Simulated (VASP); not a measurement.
# YbH3 (P1) in VASP: notebook

Runs on YbH3. Level: PBE. Tasks: single point.

Program: VASP 6.6.1. These are calculated values, not measurements. Logs are shortened: lines on timing, memory, paths and dates and some standing lists are left out, and cuts for length are marked.

**1. The cell of the first run**

The typed cell holds 4 atoms: a = 3.635 Å, b = 3.618 Å, c = 3.535 Å, α = 59.78°, β = 58.85°, γ = 59.74°.

**2. Single point, PBE (atoms moved at random and the cell strained at random)**

The input, INCAR:

```
SYSTEM = YbH3
PREC = Accurate
ENCUT = 520
EDIFF = 1E-7
ISMEAR = 0
SIGMA = 0.05
LREAL = .FALSE.
LASPH = .TRUE.
NELM = 100
ALGO = Normal
ISIF = 2
LWAVE = .FALSE.
LCHARG = .TRUE.
GGA = PE
LELF = .TRUE.
LVHAR = .TRUE.
NBANDS = 22
```

The input, KPOINTS:

```
regular mesh
0
G
  10 10 10
  0 0 0
```

The input, POSCAR:

```
YbH3
1.0
    0.0061486531      2.5722191150      2.5685465345
    2.5394900878     -0.0026076678      2.5773028553
    2.4786232132      2.5201085613      0.0582592068
Yb H
1 3
Direct
   -0.0052971900     -0.0156669048     -0.0089082975
    0.4985518208      0.5053094439      0.5080461383
    0.2528933486      0.2541710015      0.2273887285
    0.7538520206      0.7561864595      0.7734734307
```

Potentials or basis: VASP PAW PBE potentials, release 64 (Yb, H).

On the command line:

```console
$ cat potpaw_PBE.64/Yb/POTCAR potpaw_PBE.64/H/POTCAR > POTCAR
$ mpirun -np 1 vasp_std > vasp.out
```

OUTCAR:

```text
SYSTEM = YbH3
   PREC = Accurate
   ENCUT = 520
   EDIFF = 1E-7
   ISMEAR = 0
   LREAL = .FALSE.
   LASPH = .TRUE.
   NELM = 100
   ISIF = 2
   GGA = PE

 ion  position               nearest neighbor table
   1  0.995  0.984  0.991-   4 2.03   3 2.16   3 2.18   3 2.18   4 2.24   4 2.24   3 2.26   4 2.29

   2  0.499  0.505  0.508-
   3  0.253  0.254  0.227-   1 2.16   1 2.18   1 2.18   1 2.26
   4  0.754  0.756  0.773-   1 2.03   1 2.24   1 2.24   1 2.29

  LATTYP: Found a triclinic cell.
 ALAT       =     3.5352389352
 B/A-ratio  =     1.0282406495
 C/A-ratio  =     1.0085833424
 COS(alpha) =     0.0014137480
 COS(beta)  =     0.4807461130
 COS(gamma) =     0.5172534178

  Lattice vectors:

 A1 = (  -2.4786232132,  -2.5201085613,  -0.0582592068)
 A2 = (  -0.0061486531,  -2.5722191150,  -2.5685465345)
 A3 = (   0.0608668746,  -2.5227162291,   2.5190436485)

Analysis of symmetry for initial positions (statically):
=====================================================================
 Subroutine PRICEL returns:
 Original cell was already a primitive cell.

 Routine SETGRP: Setting up the symmetry group for a
 triclinic supercell.

 Subroutine GETGRP returns: Found  1 space group operations
 (whereof  1 operations were pure point group operations)
 out of a pool of  2 trial point group operations.

The static configuration has the point symmetry C_1 .

Analysis of symmetry for dynamics (positions and initial velocities):
=====================================================================
 Subroutine PRICEL returns:
 Original cell was already a primitive cell.

 Routine SETGRP: Setting up the symmetry group for a
 triclinic supercell.

 Subroutine GETGRP returns: Found  1 space group operations
 (whereof  1 operations were pure point group operations)
 out of a pool of  2 trial point group operations.

The dynamic configuration has the point symmetry C_1 .

 Subroutine INISYM returns: Found  1 space group operations
 (whereof  1 operations are pure point group operations),
 and found     1 'primitive' translations

----------------------------------------------------------------------------------------

                                     Primitive cell

  volume of cell :      32.4660

  direct lattice vectors                    reciprocal lattice vectors
     0.006148653  2.572219115  2.568546534    -0.200062539  0.192207529  0.197321803
[... 88 lines left out ...]
   ENCUT  =  520.0 eV  38.22 Ry    6.18 a.u.   6.76  6.73  6.57*2*pi/ulx,y,z
   NELM   =    100;   NELMIN=  2; NELMDL= -5     # of ELM steps
   EDIFF  = 0.1E-06   stopping-criterion for ELM
   LREAL  =      F    real-space projection
   EDIFFG = 0.1E-05   stopping-criterion for IOM
   NSW    =      0    number of steps for IOM
   IBRION =     -1    ionic relax: 0-MD 1-quasi-New 2-CG
   NFREE  =      0    steps in history (QN), initial steepest desc. (CG)
   ISIF   =      2    stress and relaxation
   ISYM   =      2    0-nonsym 1-usesym 2-fastsym
   POTIM  = 0.5000    time-step for ionic-motion
   TEBEG  =    0.0;   TEEND  =   0.0 temperature during run
   PSTRESS=    0.0 pullay stress
   NELECT =      27.0000    total number of electrons
   NUPDOWN=      -1.0000    fix difference up-down
   EMIN   =  10.00;   EMAX   =-10.00  energy-range for DOS
   EFERMI =   0.00;   METHOD = LEGACY
   ISMEAR =     0;   SIGMA  =   0.05  broadening in eV -4-tet -1-fermi 0-gaus
   EFERMI_NEDOS =   21; number of points for ismear=-14 and -15
   IALGO  =     38    algorithm
   IMIX   =      4    mixing-type and parameters
     AMIX     =   0.40;   BMIX     =  1.00
     AMIX_MAG =   1.60;   BMIX_MAG =  1.00
  volume/ion in A,a.u.               =       8.12        54.77
  Fermi-wavevector in a.u.,A,eV,Ry     =   1.539524  2.909278 32.247622  2.370133
  Thomas-Fermi vector in A             =   2.645740
   LORBIT       =      0    0 simple, 1 ext, 2 COOP (PROOUT), +10 PAW based schemes
   GGA     = PE    functional components
   LHFCALC =     F    Hartree Fock is set to
   AEXX    =    0.0000 exact exchange contribution
   IVDW    =     0    specifies the selected vdW correction
   LEPSILON=     F    determine dielectric tensor
   LRPA    =     F    only Hartree local field effects (RPA)
 non-spin polarized calculation
 Gauss-broadening in eV      SIGMA  =   0.05
  energy-cutoff  :      520.00
  volume of cell :       32.47
 maximum number of plane-waves:       895
   NGX = 13   NGY = 13   NGZ = 13

 number of electron      26.9999998 magnetization

 Free energy of the ion-electron system (eV)
  ---------------------------------------------------
  ext. energy  EPLUGINS =         0.00000000
  ---------------------------------------------------
  free energy    TOTEN  =       -15.18073849 eV

  energy without entropy =      -15.17799867  energy(sigma->0) =      -15.17936858

 E-fermi :   1.8223     XC(G=0): -11.2909

 val. band max:        1.8199654663   @ k =   0.2000   0.0000   0.4000
 cond. band min:       1.8239873633   @ k =  -0.1000   0.3000   0.2000
 fundamental gap:      0.0040218970
 Fermi energy:         1.8222564797

 k-point     1 :       0.0000    0.0000    0.0000
  band No.  band energies     occupation
      1     -49.2000      2.00000
      2     -21.2025      2.00000
      3     -21.1889      2.00000
      4     -21.1652      2.00000
      5      -7.1337      2.00000
      6       0.2509      2.00000
[... 589 lines left out ...]
     21      14.0947      0.00000
     22      17.1469      0.00000

 [... further k-points ...]

------------------------ aborting loop because EDIFF is reached ----------------------------------------

  FORCE on cell =-STRESS in cart. coord.  units (eV):
  Direction    XX          YY          ZZ          XY          YZ          ZX
  --------------------------------------------------------------------------------------
  -------------------------------------------------------------------------------------
  Total        0.4482662      0.1415429      0.1993919      0.5519681     -0.0014673     -0.0906266
  in kB       22.1216487      6.9850507      9.8398601     27.2392707     -0.0724087     -4.4723621
  external PRESSURE =      12.9821865 kB  Pullay stress =       0.0000000 kB

 VOLUME and BASIS-vectors are now :
 -----------------------------------------------------------------------------
  energy-cutoff  :      520.00
  volume of cell :       32.47
      direct lattice vectors                 reciprocal lattice vectors
     0.006148653  2.572219115  2.568546534    -0.200062539  0.192207529  0.197321803
     2.539490088 -0.002607668  2.577302855     0.194762405 -0.196085024  0.195899165
     2.478623213  2.520108561  0.058259207     0.204400941  0.200423427 -0.201199298

 POSITION                                       TOTAL-FORCE (eV/Angst)
 -----------------------------------------------------------------------------------
      4.96236      5.05369      5.14961         0.590490      0.402944      0.549907
      2.54555      2.56140      2.61249        -0.051375     -0.012687      0.022469
      1.21063      1.22288      1.31789         0.004881      0.082124     -0.157082
      3.84211      3.88634      3.93029        -0.543996     -0.472381     -0.415295
 -----------------------------------------------------------------------------------
    total drift:                                0.000924      0.000109     -0.000002

  FREE ENERGIE OF THE ION-ELECTRON SYSTEM (eV)
  ---------------------------------------------------
  free  energy   TOTEN  =       -15.1807384864 eV

  energy  without entropy=      -15.1779986711  energy(sigma->0) =      -15.17936858
```

OSZICAR:

```text
N       E                     dE             d eps       ncg     rms          rms(c)
[... 14 lines left out ...]
DAV:  15    -0.151834344777E+02    0.34184E-02   -0.12986E-03 29616   0.179E+00    0.271E+00
DAV:  16    -0.151813084009E+02    0.21261E-02   -0.15612E-03 30564   0.189E+00    0.130E+00
DAV:  17    -0.151808585711E+02    0.44983E-03   -0.64381E-04 42374   0.919E-01    0.809E-01
DAV:  18    -0.151808130732E+02    0.45498E-04   -0.82679E-05 44150   0.181E-01    0.590E-01
DAV:  19    -0.151807457879E+02    0.67285E-04   -0.70932E-05 32412   0.393E-01    0.332E-01
DAV:  20    -0.151807384810E+02    0.73068E-05   -0.18799E-05 43018   0.140E-01    0.136E-01
DAV:  21    -0.151807385599E+02   -0.78834E-07   -0.40408E-06 43286   0.181E-02    0.834E-02
DAV:  22    -0.151807384864E+02    0.73507E-07   -0.16865E-07 23456   0.653E-03
   1 F= -.15180738E+02 E0= -.15179369E+02  d E =-.273982E-02
```

stdout:

```text
POSCAR found type information on POSCAR YbH
 POSCAR found :  2 types and       4 ions
 scaLAPACK will be used
 LDA part: xc-table for (Slater+PW92), standard interpolation
 POSCAR, INCAR and KPOINTS ok, starting setup
 FFT: planning ... GRIDC
 FFT: planning ... GRID_SOFT
 FFT: planning ... GRID
 WAVECAR not read
 entering main loop
```

Run time: 7.5 min. Hardware: 1 thread of Intel Xeon 6975P-C (Granite Rapids), shared host; peak memory 0.49 GiB.

Results:

| Item | Value |
| --- | --- |
| Free energy | -15.1807 eV |
| Pressure | 1.3 GPa |
| Largest force | 0.902 eV/Å |
| Band gap on the k mesh | zero (an odd number of electrons rules out a gap without spin polarisation) |

Forces in eV/Å, atoms in the order of the input:
```
Yb   0.590  0.403  0.550
H   -0.051 -0.013  0.022
H    0.005  0.082 -0.157
H   -0.544 -0.472 -0.415
```

Stress tensor (GPa, compression positive):
```
 2.21  2.72 -0.45
 2.72  0.70 -0.01
-0.45 -0.01  0.98
```

Caveat: the cell differs from its parent crystal (atoms moved at random and the cell strained at random); spin-orbit coupling is left out, which moves the levels of the heavy elements; an odd number of electrons without spin polarisation forces a metal; a magnetic or distorted state may lie lower.

**3. Single point, PBE (atoms moved at random and the cell strained at random)**

The input, INCAR:

```
PREC = Accurate
ENCUT = 520
EDIFF = 1E-6
ISMEAR = 0
SIGMA = 0.05
LREAL = False
LASPH = True
NELM = 100
ALGO = Normal
ISIF = 2
LWAVE = False
LCHARG = False
GGA = PE
NBANDS = 22
```

The input, KPOINTS:

```
Automatic mesh
0
Gamma
  10 10 10
```

The input, POSCAR:

```
YbH3
1.0
    0.0038750415      2.5070275315      2.5333225043
    2.5810060154     -0.0113765044      2.5485740502
    2.5706131616      2.5118862235     -0.0009836506
Yb H
1 3
Direct
   -0.0508323326      0.0222892802     -0.0071032439
    0.5192285918      0.4520276423      0.5067995020
    0.2962255349      0.2423383935      0.2557328858
    0.7353782059      0.7833446840      0.7445708561
```

Potentials or basis: VASP PAW PBE potentials, release 64 (Yb, H).

On the command line:

```console
$ cat potpaw_PBE.64/Yb/POTCAR potpaw_PBE.64/H/POTCAR > POTCAR
$ mpirun -np 1 vasp_std > vasp.out
```

It took 7.7 min on 1 thread of Intel Xeon 6975P-C (Granite Rapids), shared host; peak memory 0.49 GiB.

Results (log left out):

| Property | Result |
| --- | --- |
| Free energy | -14.9824 eV |
| Pressure | 2.2 GPa |
| Largest force | 1.886 eV/Å |
| Band gap on the k mesh | zero (an odd number of electrons rules out a gap without spin polarisation) |

Forces in eV/Å, atoms in the order of the input:
```
Yb  -0.420  1.426  1.160
H    0.164 -0.128  0.170
H    0.614 -1.112 -0.866
H   -0.358 -0.186 -0.464
```

Stress tensor (GPa, compression positive):
```
 1.78 -1.49 -3.22
-1.49  3.43  4.08
-3.22  4.08  1.49
```

Levels at points of the mesh, in eV from the Fermi level:
| k point | band 12 | band 13 | band 14 | band 15 | band 16 | band 17 |
| --- | --- | --- | --- | --- | --- | --- |
| (0.00, 0.00, 0.00) | -0.33 | 0.86 | 2.57 | 3.20 | 3.23 | 4.27 |
| (0.50, 0.00, 0.00) | -0.36 | -0.32 | 1.37 | 2.82 | 3.28 | 7.15 |
| (0.00, 0.50, 0.00) | -0.34 | -0.32 | 0.84 | 2.83 | 3.76 | 7.46 |
| (0.50, 0.50, 0.00) | -0.38 | -0.36 | -0.23 | 6.43 | 7.02 | 7.79 |
| (0.00, 0.00, 0.50) | -0.34 | -0.33 | 0.93 | 2.76 | 3.88 | 7.38 |
| (0.50, 0.00, 0.50) | -0.38 | -0.36 | -0.25 | 6.74 | 7.34 | 7.65 |
| (0.00, 0.50, 0.50) | -0.38 | -0.37 | -0.26 | 6.61 | 7.06 | 7.88 |
| (0.50, 0.50, 0.50) | -0.34 | -0.34 | 0.91 | 2.93 | 3.51 | 7.44 |

Caveat: the cell differs from its parent crystal (atoms moved at random and the cell strained at random); spin-orbit coupling is left out, which moves the levels of the heavy elements; an odd number of electrons without spin polarisation forces a metal; a magnetic or distorted state may lie lower.
